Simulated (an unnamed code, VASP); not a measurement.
**K: VASP beside the unnamed code**

```
K
1.0
     4.61460    0.00000    0.00000
    -2.30730    3.99636    0.00000
     0.00000    0.00000   14.71193
K
4
Direct
  0.00000 0.00000 0.00000
  0.33333 0.66667 0.75000
  0.00000 0.00000 0.50000
  0.66667 0.33333 0.25000
```

Change from the starting cell: strain along c alone, the other axes held, atoms relaxed: -2.0 %.

Alike in both runs: task single point; functional PBE; dispersion D3(BJ); k mesh 12 × 12 × 4; occupations gaussian, width 0.1 eV; no spin polarisation.

|  | VASP | unnamed code |
| --- | --- | --- |
| version | VASP 6.6.1 | unnamed code |
| potentials or method | VASP PAW PBE potentials, release 64 (K_sv) | scalar-relativistic, plane waves, PAW |
| plane-wave cutoff (eV) | 520 | 420 |
| valence electrons in the cell | 36 | 36 |

|  | VASP | unnamed code | unnamed code less VASP |
| --- | --- | --- | --- |
| gap on the k mesh at the Fermi level (eV) | none | none | - |
| pressure (GPa) | 0.1 | 0.1 | +0.01 |
| traceless stress, the component that is largest in VASP (GPa) | 0.08 | 0.08 | 0.000 |

A gap of «none» marks a metal or a gap that the smearing closes.

Time and hardware:

|  | VASP | unnamed code |
| --- | --- | --- |
| wall time | not given | 12 s |
| run on | 1 core | 1 thread |
| processor | AMD EPYC 9R45 (Zen 5) | AMD EPYC 7R43 (Zen 3) |
| launch command | `mpirun -np 1 vasp_std > vasp.out` | `dft run input.yaml --threads 1 --pin off --max-ram 2560MiB --backend cpu --events-out ev --progress --plain --runs-dir out` |

Each time is that of a single run on a shared host, so it is rough. A run may also have computed things that aren't shown. The unnamed code was a development build.
